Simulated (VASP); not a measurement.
Write the native input for VASP 6.6.1 that does the following.

| Quantity | Value |
| --- | --- |
| Task | single point |
| Functional | PBE |
| Potentials or basis | VASP PAW PBE potentials, release 64 (Fe, Si) |
| Cutoff | 520 eV |
| k mesh | 6 × 6 × 4 |
| Occupations | gaussian, width 0.1 eV |
| Spin | collinear spin, ferromagnetic start |
| Starting moments | [4.0, 0.0, 0.0] μB |
| Dipole correction | no |
| Further INCAR settings | ALGO = Normal; EDIFF = 1e-06; NBANDS = 19 |

The structure of FeSi2 lies in POSCAR:

```
FeSi2
1.0
    2.9353144400      0.0000000000      0.0000000000
   -1.4676572200      2.5420568700      0.0000000000
    0.0000000000      0.0000000000      6.0819750000
Fe Si
1 2
Direct
    0.0000000000      0.0000000000      0.2998603100
    0.0000000000      0.0000000000      0.9337117300
    0.0000000000      0.0000000000      0.6707581000
```

The input as run:

INCAR

```
PREC     = Accurate       # precision mode
ENCUT    = 520            # plane-wave cutoff, eV
EDIFF    = 1E-6           # SCF threshold, eV
ISMEAR   = 0              # smearing method
SIGMA    = 0.1            # smearing width, eV
LREAL    = F              # projectors in reciprocal space
LASPH    = T              # aspherical terms in the spheres
NELM     = 150            # most SCF steps
ALGO     = Normal         # electronic algorithm
ISIF     = 2              # what is computed and relaxed
LWAVE    = F              # write WAVECAR
LCHARG   = T              # write CHGCAR
ISPIN    = 2              # spin polarisation
MAGMOM   = 4 0 0          # initial moments
LORBIT   = 11             # projections on sites
LMAXMIX  = 4              # l up to which the mixer works
GGA      = PE             # functional
LELF     = T              # ELF
LVHAR    = T            
NBANDS   = 19             # bands
```

KPOINTS

```
Automatic mesh
0
Gamma
  6 6 4
```

Potentials or basis: VASP PAW PBE potentials, release 64 (Fe, Si).

Launch:

```bash
$ cat potpaw_PBE.64/Fe/POTCAR potpaw_PBE.64/Si/POTCAR > POTCAR
$ mpirun -np 1 vasp_std > vasp.out
```

Results of the run:

The pressure is 52.9 GPa. The largest force is 30.055 eV/Å, the net moment is 2.17 μB per cell and the site moments are Fe +2.33; Si -0.02 μB. The valence electrons inside the program's atomic spheres are Fe 6.99; Si 2.02.

Caveat: the k points lie up to 0.41 Å⁻¹ apart; forces of over 1 eV/Å act on the atoms, so gaps and moduli don't describe the material at rest.

Run time: 33 s on 1 thread of AMD EPYC 9R45 96-Core Processor (Zen 5) (shared host), peak memory 0.17 GiB.
